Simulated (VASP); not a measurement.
# Ga in VASP: notebook

The runs below take Ga through relaxation of cell and atoms, single point, with PBE.

Everything below comes from runs of VASP 6.6.1. Logs are shortened: lines on timing, memory, paths and dates and some standing lists are left out, and cuts for length are marked.

### Step 1. The cell of the first run

Symmetry: Im-3m, No. 229, cubic system. Conventional cell: a = 2.965 Å, b = 2.965 Å, c = 2.965 Å, α = 90.00°, β = 90.00°, γ = 90.00°. Within 3.4 Å of Ga (site symmetry m-3m) lie 14 Ga at 2.57 to 2.96 Å.

### Step 2. Relaxation of cell and atoms, PBE

Contents of INCAR:

```
PREC     = Accurate       # precision mode
ENCUT    = 600            # plane-wave cutoff, eV
EDIFF    = 1E-6           # SCF threshold, eV
ISMEAR   = -1             # smearing method
SIGMA    = 0.03           # smearing width, eV
LREAL    = F              # projectors in reciprocal space
LASPH    = T              # aspherical terms in the spheres
NELM     = 100            # most SCF steps
ALGO     = Normal         # electronic algorithm
ISIF     = 3              # what is computed and relaxed
LWAVE    = F              # write WAVECAR
LCHARG   = F              # write CHGCAR
GGA      = PE             # functional
IBRION   = 2              # ionic algorithm
NSW      = 100            # ionic steps
EDIFFG   = -0.005         # ionic threshold
```

Contents of KPOINTS:

```
regular mesh
0
Gamma
  17 17 17
```

Contents of POSCAR:

```
Ga
1.0
   -1.4823189625      1.4823189625      1.4823189625
    1.4823189625     -1.4823189625      1.4823189625
    1.4823189625      1.4823189625     -1.4823189625
Ga
1
Direct
    0.0000000000      0.0000000000      0.0000000000
```

Potentials or basis: VASP PAW PBE potentials, release 64 (Ga_d).

Launch:

```console
$ cat potpaw_PBE.64/Ga_d/POTCAR > POTCAR
$ mpirun -np 1 vasp_std > vasp.out
```

OUTCAR:

```text
PREC = Accurate
   ENCUT = 600
   EDIFF = 1E-6
   ISMEAR = -1
   LREAL = F
   LASPH = T
   NELM = 100
   ISIF = 3
   GGA = PE
   IBRION = 2
   NSW = 100
   EDIFFG = -0.005

 ion  position               nearest neighbor table
   1  0.000  0.000  0.000-

  LATTYP: Found a body centered cubic cell.
 ALAT       =     2.9646379250

  Lattice vectors:

 A1 = (  -1.4823189625,   1.4823189625,   1.4823189625)
 A2 = (   1.4823189625,  -1.4823189625,   1.4823189625)
 A3 = (   1.4823189625,   1.4823189625,  -1.4823189625)

Analysis of symmetry for initial positions (statically):
=====================================================================
 Subroutine PRICEL returns:
 Original cell was already a primitive cell.

 Routine SETGRP: Setting up the symmetry group for a
 body centered cubic supercell.

 Subroutine GETGRP returns: Found 48 space group operations
 (whereof 48 operations were pure point group operations)
 out of a pool of 48 trial point group operations.

The static configuration has the point symmetry O_h .

Analysis of symmetry for dynamics (positions and initial velocities):
=====================================================================
 Subroutine PRICEL returns:
 Original cell was already a primitive cell.

 Routine SETGRP: Setting up the symmetry group for a
 body centered cubic supercell.

 Subroutine GETGRP returns: Found 48 space group operations
 (whereof 48 operations were pure point group operations)
 out of a pool of 48 trial point group operations.

The dynamic configuration has the point symmetry O_h .

 Subroutine INISYM returns: Found 48 space group operations
 (whereof 48 operations are pure point group operations),
 and found     1 'primitive' translations

----------------------------------------------------------------------------------------

                                     Primitive cell

  volume of cell :      13.0282

  direct lattice vectors                    reciprocal lattice vectors
    -1.482318962  1.482318962  1.482318962     0.000000000  0.337309319  0.337309319
     1.482318962 -1.482318962  1.482318962     0.337309319  0.000000000  0.337309319
     1.482318962  1.482318962 -1.482318962     0.337309319  0.337309319  0.000000000

  length of vectors
     2.567451756  2.567451756  2.567451756     0.477027414  0.477027414  0.477027414

  position of ions in fractional coordinates (direct lattice)
     0.000000000  0.000000000  0.000000000

  ion indices of the primitive-cell ions
   primitive index   ion index
                 1           1

----------------------------------------------------------------------------------------

 KPOINTS: regular mesh

Automatic generation of k-mesh.
 Grid dimensions read from file:
 generate k-points for:   17   17   17

 Generating k-lattice:

  Cartesian coordinates                     Fractional coordinates (reciprocal lattice)
     0.000000000  0.019841725  0.019841725     0.058823529  0.000000000  0.000000000
     0.019841725  0.000000000  0.019841725     0.000000000  0.058823529  0.000000000
     0.019841725  0.019841725  0.000000000     0.000000000  0.000000000  0.058823529

  Length of vectors
     0.028060436  0.028060436  0.028060436

  Shift w.r.t. Gamma in fractional coordinates (k-lattice)
     0.000000000  0.000000000  0.000000000

 Subroutine IBZKPT returns following result:
 ===========================================

 Found    165 irreducible k-points:

 Following reciprocal coordinates:
            Coordinates               Weight
  0.000000  0.000000  0.000000      1.000000
  0.058824  0.000000  0.000000     12.000000
  0.117647  0.000000  0.000000     12.000000
  0.176471  0.000000  0.000000     12.000000
  0.235294  0.000000  0.000000     12.000000
  0.294118  0.000000  0.000000     12.000000
[... 16 lines left out ...]
  0.411765  0.117647  0.000000     48.000000
  0.176471  0.176471  0.000000     24.000000
 [... further k-points ...]
   k-points           NKPTS =    165   k-points in BZ     NKDIM =    165   number of bands    NBANDS=     10
   number of dos      NEDOS =    301   number of ions     NIONS =      1
   total plane-waves  NPLWV =  13824
   dimension x,y,z NGX =    24 NGY =   24 NGZ =   24
   dimension x,y,z NGXF=    48 NGYF=   48 NGZF=   48
   ions per type =               1
   NGX,Y,Z   is equivalent  to a cutoff of  15.54, 15.54, 15.54 a.u.
   NGXF,Y,Z  is equivalent  to a cutoff of  31.08, 31.08, 31.08 a.u.
 SYSTEM =  unknown system
   PREC   = accura    normal or accurate (medium, high low for compatibility)
   ISTART =      0    job   : 0-new  1-cont  2-samecut
   ICHARG =      2    charge: 1-file 2-atom 10-const
   ISPIN  =      1    spin polarized calculation?
   LNONCOLLINEAR =      F non collinear calculations
   LSORBIT =      F    spin-orbit coupling
   LASPH  =      T    aspherical Exc in radial PAW
   ENCUT  =  600.0 eV  44.10 Ry    6.64 a.u.   5.13  5.13  5.13*2*pi/ulx,y,z
   NELM   =    100;   NELMIN=  2; NELMDL= -5     # of ELM steps
   EDIFF  = 0.1E-05   stopping-criterion for ELM
   LREAL  =      F    real-space projection
   EDIFFG = -.5E-02   stopping-criterion for IOM
   NSW    =    100    number of steps for IOM
   IBRION =      2    ionic relax: 0-MD 1-quasi-New 2-CG
   NFREE  =      1    steps in history (QN), initial steepest desc. (CG)
   ISIF   =      3    stress and relaxation
   ISYM   =      2    0-nonsym 1-usesym 2-fastsym
   POTIM  = 0.5000    time-step for ionic-motion
   TEBEG  =    0.0;   TEEND  =   0.0 temperature during run
   PSTRESS=    0.0 pullay stress
   NELECT =      13.0000    total number of electrons
   NUPDOWN=      -1.0000    fix difference up-down
   EMIN   =  10.00;   EMAX   =-10.00  energy-range for DOS
   EFERMI =   0.00;   METHOD = LEGACY
   ISMEAR =    -1;   SIGMA  =   0.03  broadening in eV -4-tet -1-fermi 0-gaus
   EFERMI_NEDOS =   21; number of points for ismear=-14 and -15
   IALGO  =     38    algorithm
   IMIX   =      4    mixing-type and parameters
     AMIX     =   0.40;   BMIX     =  1.00
     AMIX_MAG =   1.60;   BMIX_MAG =  1.00
  volume/ion in A,a.u.               =      13.03        87.92
  Fermi-wavevector in a.u.,A,eV,Ry     =   1.635916  3.091433 36.412192  2.676221
  Thomas-Fermi vector in A             =   2.727309
   LORBIT       =      0    0 simple, 1 ext, 2 COOP (PROOUT), +10 PAW based schemes
   GGA     = PE    functional components
   LHFCALC =     F    Hartree Fock is set to
   AEXX    =    0.0000 exact exchange contribution
   IVDW    =     0    specifies the selected vdW correction
   LEPSILON=     F    determine dielectric tensor
   LRPA    =     F    only Hartree local field effects (RPA)
 conjugate gradient relaxation of ions
 non-spin polarized calculation
  energy-cutoff  :      600.00
  volume of cell :       13.03
 maximum number of plane-waves:       447
 NGX is ok and might be reduce to    24
   NGX = 11   NGY = 11   NGZ = 11

--------------------------------------- Ionic step        1  -------------------------------------------

 number of electron      12.9999997 magnetization

 Free energy of the ion-electron system (eV)
  ---------------------------------------------------
  ext. energy  EPLUGINS =         0.00000000
  ---------------------------------------------------
  free energy    TOTEN  =        -2.22754855 eV

  energy without entropy =       -2.22645678  energy(sigma->0) =       -2.22700267

------------------------ aborting loop because EDIFF is reached ----------------------------------------

  FORCE on cell =-STRESS in cart. coord.  units (eV):
  Direction    XX          YY          ZZ          XY          YZ          ZX
  --------------------------------------------------------------------------------------
  -------------------------------------------------------------------------------------
  Total        3.9222974      3.9222974      3.9222974     -0.0000000      0.0000000      0.0000000
  in kB      482.3542652    482.3542652    482.3542652     -0.0000000      0.0000000      0.0000000
  external PRESSURE =     482.3542652 kB  Pullay stress =       0.0000000 kB
[... 160 lines left out ...]
  energy  without entropy=       -2.8686232539  energy(sigma->0) =       -2.86960178

--------------------------------------- Ionic step        6  -------------------------------------------

 number of electron      12.9999990 magnetization

 Free energy of the ion-electron system (eV)
  ---------------------------------------------------
  ext. energy  EPLUGINS =         0.00000000
  ---------------------------------------------------
  free energy    TOTEN  =        -2.87058035 eV

  energy without entropy =       -2.86862327  energy(sigma->0) =       -2.86960181

 E-fermi :   5.4450     XC(G=0): -10.9310

 val. band max:        5.4332890940   @ k =  -0.4706  -0.4706   0.4118
 cond. band min:       5.4456496083   @ k =  -0.4118  -0.4706   0.2941
 fundamental gap:      0.0123605142
 Fermi energy:         5.4450382609

 k-point     1 :       0.0000    0.0000    0.0000
  band No.  band energies     occupation
      1      -9.5217      2.00000
      2      -9.5217      2.00000
      3      -9.5217      2.00000
      4      -9.3426      2.00000
      5      -9.3426      2.00000
      6      -5.5100      2.00000
      7      17.7440      0.00000
      8      17.7440      0.00000
      9      17.7441      0.00000
     10      22.9468      0.00000
[... 287 lines left out ...]
 k-point    24 :       0.1765    0.1765    0.0000
  band No.  band energies     occupation
      1      -9.5584      2.00000
      2      -9.5127      2.00000
      3      -9.3753      2.00000
      4      -9.3651      2.00000
      5      -9.3346      2.00000
      6      -2.9714      2.00000
      7       9.0855      0.00000
      8      10.3748      0.00000
      9      14.1788      0.00000
     10      19.5080      0.00000

 [... further k-points ...]
[... 5 lines left out ...]
  --------------------------------------------------------------------------------------
  -------------------------------------------------------------------------------------
  Total        0.0031205      0.0031205      0.0031205      0.0000000     -0.0000000     -0.0000000
  in kB        0.2602489      0.2602489      0.2602489      0.0000000     -0.0000000     -0.0000000
  external PRESSURE =       0.2602489 kB  Pullay stress =       0.0000000 kB
[... 16 lines left out ...]
  FREE ENERGIE OF THE ION-ELECTRON SYSTEM (eV)
  ---------------------------------------------------
  free  energy   TOTEN  =        -2.8705803450 eV

  energy  without entropy=       -2.8686232705  energy(sigma->0) =       -2.86960181

 reached required accuracy - stopping structural energy minimisation
```

It took 59 s on 1 thread of AMD EPYC 9R45 (Zen 5), shared host; peak memory 0.13 GiB.

Results:

```
Free energy                            : -2.8706 eV
Relaxed volume                         : 19.21 Å³/atom
Relaxed cell                           : a = 2.922 Å, b = 2.922 Å, c = 2.922 Å, α = 109.47°, β = 109.47°, γ = 109.47°
Space group after relaxing (to 0.05 Å) : Im-3m (No. 229)
Energy gained by relaxing              : 643.0 meV/atom
Ionic steps                            : 6
Pressure after relaxing                : 0.0 GPa
```

Step by step:
```
step  energy change (eV)  largest force (eV/Å)  pressure (GPa)  volume (Å³)
   1              0.0000                0.0000           48.24        13.03
   2             -0.5985                0.0000           -4.76        21.91
   3             -0.6422                0.0000            1.06        18.89
   4             -0.6429                0.0000           -0.25        19.35
   5             -0.6430                0.0000            0.16        19.21
   6             -0.6430                0.0000            0.03        19.21
```

Final structure:
```cif
data_structure
_symmetry_space_group_name_H-M 'P 1'
_symmetry_Int_Tables_number 1
_cell_length_a 2.9223
_cell_length_b 2.9223
_cell_length_c 2.9223
_cell_angle_alpha 109.471
_cell_angle_beta 109.471
_cell_angle_gamma 109.471
_cell_volume 19.21
loop_
_atom_site_label
_atom_site_type_symbol
_atom_site_fract_x
_atom_site_fract_y
_atom_site_fract_z
_atom_site_occupancy
Ga1 Ga 0.00000 0.00000 0.00000 1
```

Levels at points of the mesh, in eV from the Fermi level:
```tsv
k point	band 4	band 5	band 6	band 7	band 8	band 9
(0.00, 0.00, 0.00)	-14.79	-14.79	-10.96	12.30	12.30	12.30
```

Caveat: the volume moved by over 15 % at a fixed basis, so the end points are rough.

### Step 3. Single point, PBE (z stretched by -3 % at fixed volume)

Contents of INCAR:

```
ALGO = Normal
EDIFF = 1E-7
ENCUT = 520
GGA = PE
ISIF = 2
ISMEAR = -1
LASPH = T
LCHARG = F
LREAL = F
LWAVE = F
NBANDS = 12
NELM = 60
PREC = Accurate
SIGMA = 0.03
```

Contents of KPOINTS:

```
k-points
0
Gamma
  17 17 17
```

Contents of POSCAR:

```
Ga
1.0
   -1.7138814724      1.7138814724      1.6373381664
    1.7138814724     -1.7138814724      1.6373381664
    1.7138814724      1.7138814724     -1.6373381664
Ga
1
Direct
    0.0000000000      0.0000000000      0.0000000000
```

Potentials or basis: VASP PAW PBE potentials, release 64 (Ga_d).

Launch:

```console
$ cat potpaw_PBE.64/Ga_d/POTCAR > POTCAR
$ mpirun -np 1 vasp_std > vasp.out
```

OUTCAR:

```text
EDIFF = 1E-7
   ENCUT = 520
   GGA = PE
   ISIF = 2
   ISMEAR = -1
   LASPH = T
   LREAL = F
   NELM = 60
   PREC = Accurate

 ion  position               nearest neighbor table
   1  0.000  0.000  0.000-

  LATTYP: Found a body centered tetragonal cell.
 ALAT       =     3.4277629448
 C/A-ratio  =     0.9553392068

  Lattice vectors:

 A1 = (  -1.7138814724,   1.7138814724,   1.6373381664)
 A2 = (   1.7138814724,  -1.7138814724,   1.6373381664)
 A3 = (   1.7138814724,   1.7138814724,  -1.6373381664)
[... 529 lines left out ...]
      3      -9.5001      2.00000
      4      -9.3753      2.00000
      5      -9.3475      2.00000
      6      -5.2387      2.00000
      7      15.4183      0.00000
      8      16.5004      0.00000
      9      17.1020      0.00000
     10      20.4924      0.00000
     11      20.7342      0.00000
     12      22.2728      0.00000

 [... further k-points ...]
[... 5 lines left out ...]
  --------------------------------------------------------------------------------------
  -------------------------------------------------------------------------------------
  Total       -0.0156758     -0.0156758      0.0303917      0.0000000      0.0000000      0.0000000
  in kB       -1.3055084     -1.3055084      2.5310750      0.0000000      0.0000000      0.0000000
  external PRESSURE =      -0.0266472 kB  Pullay stress =       0.0000000 kB

 VOLUME and BASIS-vectors are now :
 -----------------------------------------------------------------------------
  energy-cutoff  :      520.00
  volume of cell :       19.24
      direct lattice vectors                 reciprocal lattice vectors
    -1.713881472  1.713881472  1.637338166     0.000000000  0.291735460  0.305373691
     1.713881472 -1.713881472  1.637338166     0.291735460  0.000000000  0.305373691
     1.713881472  1.713881472 -1.637338166     0.291735460  0.291735460  0.000000000

 POSITION                                       TOTAL-FORCE (eV/Angst)
 -----------------------------------------------------------------------------------
      0.00000      0.00000      0.00000         0.000000      0.000000     -0.000000
 -----------------------------------------------------------------------------------
    total drift:                               -0.000000      0.000000      0.000000

  FREE ENERGIE OF THE ION-ELECTRON SYSTEM (eV)
  ---------------------------------------------------
  free  energy   TOTEN  =        -2.8721808495 eV

  energy  without entropy=       -2.8706448030  energy(sigma->0) =       -2.87141283
```

stdout:

```text
POSCAR found type information on POSCAR Ga
 POSCAR found :  1 types and       1 ions
 scaLAPACK will be used
 LDA part: xc-table for (Slater+PW92), standard interpolation
 POSCAR, INCAR and KPOINTS ok, starting setup
 FFT: planning ... GRIDC
 FFT: planning ... GRID_SOFT
 FFT: planning ... GRID
 WAVECAR not read
 entering main loop
```

It took 46 s on 1 thread of AMD EPYC 9R45 (Zen 5), shared host; peak memory 0.18 GiB.

Results:

| Item | Value |
| --- | --- |
| Free energy | -2.8722 eV |
| Pressure | 0.0 GPa |

Levels at points of the mesh, in eV from the Fermi level:
```csv
k point,band 3,band 4,band 5,band 6,band 7,band 8,band 9,band 10
"(0.00, 0.00, 0.00)",-14.90,-14.75,-14.72,-10.89,12.16,12.16,12.61,16.23
```

Caveat: the cell differs from its parent crystal (z stretched by -3 % at fixed volume).
